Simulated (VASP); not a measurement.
# AgPd in VASP: single point with PBE

Aim: the single point of AgPd with PBE.

All numbers are computed with VASP 6.6.1; they aren't measurements. Logs are shortened: lines on timing, memory, paths and dates and some standing lists are left out, and cuts for length are marked.

### Step 1. The cell of the first run

The cell holds a slab with vacuum, 6 atoms: a = 2.824 Å, b = 2.824 Å, c = 26.586 Å, α = 90.00°, β = 90.00°, γ = 120.00°.

### Step 2. Single point, PBE

Input file INCAR:

```
SYSTEM = AgPd
ALGO = Normal ; DIPOL = 0.5 0.5 0.500
EDIFF = 1E-6 ; ENCUT = 400
GGA = PE ; GGA_COMPAT = .FALSE.
IDIPOL = 3 ; ISIF = 2
ISMEAR = -1 ; LASPH = .TRUE.
LCHARG = .FALSE. ; LDIPOL = .TRUE.
LREAL = .FALSE. ; LWAVE = .FALSE.
NBANDS = 40 ; NELM = 120
NELMDL = -8 ; PREC = Accurate
SIGMA = 0.05
```

Input file KPOINTS:

```
k-points
0
G
  11 11 1
  0 0 0
```

Input file POSCAR:

```
AgPd
1.0
    2.8238856325      0.0000000000      0.0000000000
   -1.4119428162      2.4455566951      0.0000000000
    0.0000000000      0.0000000000     26.5858883368
Pd Ag
3 3
Direct
    0.3333333333      0.6666666667      0.2821045475
    0.0000000000      0.0000000000      0.4564209095
    0.6666666667      0.3333333334      0.6307372715
    0.6666666667      0.3333333333      0.3692627285
    0.3333333334      0.6666666667      0.5435790905
    0.0000000000      0.0000000000      0.7178954525
```

Potentials or basis: VASP PAW PBE potentials, release 64 (Pd, Ag).

Run with:

```bash
$ cat potpaw_PBE.64/Pd/POTCAR potpaw_PBE.64/Ag/POTCAR > POTCAR
$ mpirun -np 1 vasp_std > vasp.out
```

OUTCAR:

```text
SYSTEM = AgPd
   EDIFF = 1E-6
   ENCUT = 400
   GGA = PE
   ISIF = 2
   ISMEAR = -1
   LASPH = .TRUE.
   LREAL = .FALSE.
   NELM = 120
   NELMDL = -8
   PREC = Accurate

 ion  position               nearest neighbor table
   1  0.333  0.667  0.282-   4 2.83   4 2.83   4 2.83
   2  0.000  0.000  0.456-   4 2.83   5 2.83   5 2.83   4 2.83   5 2.83   4 2.83
   3  0.667  0.333  0.631-   5 2.83   6 2.83   6 2.83   5 2.83   5 2.83   6 2.83
   4  0.667  0.333  0.369-   2 2.83   1 2.83   1 2.83   2 2.83   2 2.83   1 2.83
   5  0.333  0.667  0.544-   3 2.83   2 2.83   2 2.83   3 2.83   2 2.83   3 2.83
   6  0.000  0.000  0.718-   3 2.83   3 2.83   3 2.83

  LATTYP: Found a hexagonal cell.
 ALAT       =     2.8238856325
 C/A-ratio  =     9.4146476864

  Lattice vectors:

 A1 = (   2.8238856325,   0.0000000000,   0.0000000000)
 A2 = (  -1.4119428162,   2.4455566951,   0.0000000000)
 A3 = (   0.0000000000,   0.0000000000,  26.5858883368)

Analysis of symmetry for initial positions (statically):
=====================================================================
 Subroutine PRICEL returns:
 Original cell was already a primitive cell.

 Routine SETGRP: Setting up the symmetry group for a
 hexagonal supercell.

 Subroutine GETGRP returns: Found  6 space group operations
 (whereof  6 operations were pure point group operations)
 out of a pool of 24 trial point group operations.

The static configuration has the point symmetry C_3v.

Analysis of symmetry for dynamics (positions and initial velocities):
=====================================================================
 Subroutine PRICEL returns:
 Original cell was already a primitive cell.

 Routine SETGRP: Setting up the symmetry group for a
 hexagonal supercell.

 Subroutine GETGRP returns: Found  6 space group operations
 (whereof  6 operations were pure point group operations)
 out of a pool of 24 trial point group operations.

The dynamic configuration has the point symmetry C_3v.

 Subroutine INISYM returns: Found  6 space group operations
 (whereof  6 operations are pure point group operations),
 and found     1 'primitive' translations

----------------------------------------------------------------------------------------

                                     Primitive cell

  volume of cell :     183.6014

  direct lattice vectors                    reciprocal lattice vectors
     2.823885633  0.000000000  0.000000000     0.354121990  0.204452426  0.000000000
    -1.411942816  2.445556695  0.000000000     0.000000000  0.408904853  0.000000000
     0.000000000  0.000000000 26.585888337     0.000000000  0.000000000  0.037613940

  length of vectors
     2.823885633  2.823885632 26.585888337     0.408904853  0.408904853  0.037613940

  position of ions in fractional coordinates (direct lattice)
     0.333333333  0.666666667  0.282104547
     0.000000000  0.000000000  0.456420909
     0.666666667  0.333333333  0.630737272
     0.666666667  0.333333333  0.369262728
     0.333333333  0.666666667  0.543579091
     0.000000000  0.000000000  0.717895453

  ion indices of the primitive-cell ions
   primitive index   ion index
                 1           1
                 2           2
                 3           3
                 4           4
                 5           5
                 6           6

----------------------------------------------------------------------------------------

 KPOINTS: k-points

Automatic generation of k-mesh.
 Grid dimensions read from file:
 generate k-points for:   11   11    1

 Generating k-lattice:

  Cartesian coordinates                     Fractional coordinates (reciprocal lattice)
     0.032192908  0.018586584  0.000000000     0.090909091  0.000000000  0.000000000
     0.000000000  0.037173168  0.000000000     0.000000000  0.090909091  0.000000000
     0.000000000  0.000000000  0.037613940     0.000000000  0.000000000  1.000000000

  Length of vectors
     0.037173168  0.037173168  0.037613940

  Shift w.r.t. Gamma in fractional coordinates (k-lattice)
     0.000000000  0.000000000  0.000000000

 Subroutine IBZKPT returns following result:
 ===========================================

 Found     16 irreducible k-points:

 Following reciprocal coordinates:
            Coordinates               Weight
  0.000000  0.000000  0.000000      1.000000
  0.090909 -0.000000  0.000000      6.000000
  0.181818 -0.000000  0.000000      6.000000
  0.272727 -0.000000  0.000000      6.000000
  0.363636  0.000000  0.000000      6.000000
  0.454545  0.000000  0.000000      6.000000
[... 8 lines left out ...]
  0.272727  0.272727  0.000000      6.000000
  0.363636  0.272727  0.000000      6.000000
   k-points           NKPTS =     16   k-points in BZ     NKDIM =     16   number of bands    NBANDS=     40
   number of dos      NEDOS =    301   number of ions     NIONS =      6
   total plane-waves  NPLWV =  58320
   dimension x,y,z NGX =    18 NGY =   18 NGZ =  180
   dimension x,y,z NGXF=    36 NGYF=   36 NGZF=  360
   ions per type =               3   3
   NGX,Y,Z   is equivalent  to a cutoff of  10.60, 10.60, 11.26 a.u.
   NGXF,Y,Z  is equivalent  to a cutoff of  21.19, 21.19, 22.51 a.u.
 SYSTEM =  AgPd
   PREC   = accura    normal or accurate (medium, high low for compatibility)
   ISTART =      0    job   : 0-new  1-cont  2-samecut
   ICHARG =      2    charge: 1-file 2-atom 10-const
   ISPIN  =      1    spin polarized calculation?
   LNONCOLLINEAR =      F non collinear calculations
   LSORBIT =      F    spin-orbit coupling
   LASPH  =      T    aspherical Exc in radial PAW
   ENCUT  =  400.0 eV  29.40 Ry    5.42 a.u.   4.61  4.61 43.35*2*pi/ulx,y,z
   NELM   =    120;   NELMIN=  2; NELMDL= -8     # of ELM steps
   EDIFF  = 0.1E-05   stopping-criterion for ELM
   LREAL  =      F    real-space projection
   EDIFFG = 0.1E-04   stopping-criterion for IOM
   NSW    =      0    number of steps for IOM
   IBRION =     -1    ionic relax: 0-MD 1-quasi-New 2-CG
   NFREE  =      0    steps in history (QN), initial steepest desc. (CG)
   ISIF   =      2    stress and relaxation
   ISYM   =      2    0-nonsym 1-usesym 2-fastsym
   POTIM  = 0.5000    time-step for ionic-motion
   TEBEG  =    0.0;   TEEND  =   0.0 temperature during run
   PSTRESS=    0.0 pullay stress
   NELECT =      63.0000    total number of electrons
   NUPDOWN=      -1.0000    fix difference up-down
   EMIN   =  10.00;   EMAX   =-10.00  energy-range for DOS
   EFERMI =   0.00;   METHOD = LEGACY
   ISMEAR =    -1;   SIGMA  =   0.05  broadening in eV -4-tet -1-fermi 0-gaus
   EFERMI_NEDOS =   21; number of points for ismear=-14 and -15
   IALGO  =     38    algorithm
   IMIX   =      4    mixing-type and parameters
     AMIX     =   0.40;   BMIX     =  1.00
     AMIX_MAG =   1.60;   BMIX_MAG =  1.00
  volume/ion in A,a.u.               =      30.60       206.50
  Fermi-wavevector in a.u.,A,eV,Ry     =   1.146119  2.165851 17.872457  1.313589
  Thomas-Fermi vector in A             =   2.282805
   LORBIT       =      0    0 simple, 1 ext, 2 COOP (PROOUT), +10 PAW based schemes
   GGA     = PE    functional components
   LHFCALC =     F    Hartree Fock is set to
   AEXX    =    0.0000 exact exchange contribution
   IVDW    =     0    specifies the selected vdW correction
   LEPSILON=     F    determine dielectric tensor
   LRPA    =     F    only Hartree local field effects (RPA)
 non-spin polarized calculation
  energy-cutoff  :      400.00
  volume of cell :      183.60
 maximum number of plane-waves:      3386
   NGX =  9   NGY =  9   NGZ = 87

 dipolmoment           0.000000      0.000000      0.018106 electrons x Angstroem

 number of electron      62.9999985 magnetization

 dipolmoment           0.000000      0.000000     -0.026423 electrons x Angstroem

 Free energy of the ion-electron system (eV)
  ---------------------------------------------------
  ext. energy  EPLUGINS =         0.00000000
  ---------------------------------------------------
  free energy    TOTEN  =       -23.25515801 eV

  energy without entropy =      -23.22213554  energy(sigma->0) =      -23.23864677

 E-fermi :   2.1053     XC(G=0):  -7.2296

 val. band max:        2.0677512064   @ k =   0.3636   0.0000   0.0000
 cond. band min:       2.1414156534   @ k =   0.2727   0.0909   0.0000
 fundamental gap:      0.0736644470
 Fermi energy:         2.1053408472

 k-point     1 :       0.0000    0.0000    0.0000
  band No.  band energies     occupation
      1      -4.7764      2.00000
      2      -4.2841      2.00000
      3      -3.9259      2.00000
      4      -3.4137      2.00000
      5      -3.2221      2.00000
      6      -2.7387      2.00000
[... 32 lines left out ...]
     39       7.3266      0.00000
     40       8.2273      0.00000

 k-point     2 :       0.0909   -0.0000    0.0000
  band No.  band energies     occupation
      1      -4.5338      2.00000
      2      -4.0501      2.00000
      3      -3.7052      2.00000
      4      -3.2684      2.00000
      5      -3.0777      2.00000
      6      -2.5888      2.00000
[... 32 lines left out ...]
     39       7.5121      0.00000
     40       8.4281      0.00000

 k-point     3 :       0.1818   -0.0000    0.0000
  band No.  band energies     occupation
      1      -3.8934      2.00000
      2      -3.4790      2.00000
      3      -3.2240      2.00000
      4      -2.9547      2.00000
      5      -2.7932      2.00000
      6      -2.4030      2.00000
[... 32 lines left out ...]
     39       8.0539      0.00000
     40       9.0291      0.00000

 k-point     4 :       0.2727   -0.0000    0.0000
  band No.  band energies     occupation
      1      -3.4005      2.00000
      2      -3.2042      2.00000
      3      -3.1417      2.00000
      4      -2.8834      2.00000
      5      -2.7746      2.00000
      6      -2.4729      2.00000
[... 32 lines left out ...]
     39       8.9488      0.00000
     40      10.0100      0.00000
[... 428 lines left out ...]
     39       9.3855      0.00000
     40      10.1311      0.00000

 k-point    15 :       0.2727    0.2727    0.0000
  band No.  band energies     occupation
      1      -2.9635      2.00000
      2      -2.7214      2.00000
      3      -2.6880      2.00000
      4      -2.6029      2.00000
      5      -2.5421      2.00000
      6      -2.4794      2.00000
[... 32 lines left out ...]
     39       9.5209      0.00000
     40       9.6172      0.00000

 k-point    16 :       0.3636    0.2727    0.0000
  band No.  band energies     occupation
      1      -2.8906      2.00000
      2      -2.6641      2.00000
      3      -2.6212      2.00000
      4      -2.5292      2.00000
      5      -2.5227      2.00000
      6      -2.3874      2.00000
[... 32 lines left out ...]
     39       9.2527      0.00000
     40       9.3353      0.00000

------------------------ aborting loop because EDIFF is reached ----------------------------------------

 vacuum level on the upper side and lower side of the slab       (xc-potential included)        -0.476         0.240

  FORCE on cell =-STRESS in cart. coord.  units (eV):
  Direction    XX          YY          ZZ          XY          YZ          ZX
  --------------------------------------------------------------------------------------
  -------------------------------------------------------------------------------------
  Total        0.0414036      0.0414036      1.1597599      0.0000000      0.0000000      0.0000000
  in kB        0.3613041      0.3613041     10.1205163      0.0000000      0.0000000      0.0000000
  external PRESSURE =       3.6143748 kB  Pullay stress =       0.0000000 kB

 VOLUME and BASIS-vectors are now :
 -----------------------------------------------------------------------------
  energy-cutoff  :      400.00
  volume of cell :      183.60
      direct lattice vectors                 reciprocal lattice vectors
     2.823885633  0.000000000  0.000000000     0.354121990  0.204452426  0.000000000
    -1.411942816  2.445556695  0.000000000     0.000000000  0.408904853  0.000000000
     0.000000000  0.000000000 26.585888337     0.000000000  0.000000000  0.037613940

 POSITION                                       TOTAL-FORCE (eV/Angst)
 -----------------------------------------------------------------------------------
     -0.00000      1.63037      7.50000         0.000000     -0.000000     -0.064826
      0.00000      0.00000     12.13436        -0.000000     -0.000000      0.044166
      1.41194      0.81519     16.76871        -0.000000      0.000000      0.059650
      1.41194      0.81519      9.81718        -0.000000     -0.000000     -0.100358
      0.00000      1.63037     14.45153         0.000000      0.000000     -0.046504
      0.00000      0.00000     19.08589         0.000000     -0.000000      0.107872
 -----------------------------------------------------------------------------------
    total drift:                               -0.000000     -0.000000      0.000019

  FREE ENERGIE OF THE ION-ELECTRON SYSTEM (eV)
  ---------------------------------------------------
  free  energy   TOTEN  =       -23.2551580053 eV

  energy  without entropy=      -23.2221355375  energy(sigma->0) =      -23.23864677

 vacuum level on the upper side and lower side of the slab         6.653         7.378
```

Wall time 2.5 min (1 thread of Intel Xeon 8481C, shared host); peak memory 0.26 GiB.

What came out:

* Free energy: -23.2552 eV
* Largest force: 0.108 eV/Å
* Band gap on the k mesh: zero (an odd number of electrons rules out a gap without spin polarisation)

Forces in eV/Å, atoms in the order of the input:
```
Pd   0.000  0.000 -0.065
Pd   0.000  0.000  0.044
Pd   0.000  0.000  0.060
Ag   0.000  0.000 -0.100
Ag   0.000  0.000 -0.047
Ag   0.000  0.000  0.108
```

Levels at points of the mesh, in eV from the Fermi level:
| k point | band 29 | band 30 | band 31 | band 32 | band 33 | band 34 | band 35 | band 36 |
| --- | --- | --- | --- | --- | --- | --- | --- | --- |
| (0.00, 0.00, 0.00) | -1.10 | -0.69 | -0.69 | -0.54 | -0.54 | -0.28 | -0.28 | 0.35 |

The gap in the log of VASP goes by the Fermi energy; the results here count the filled bands.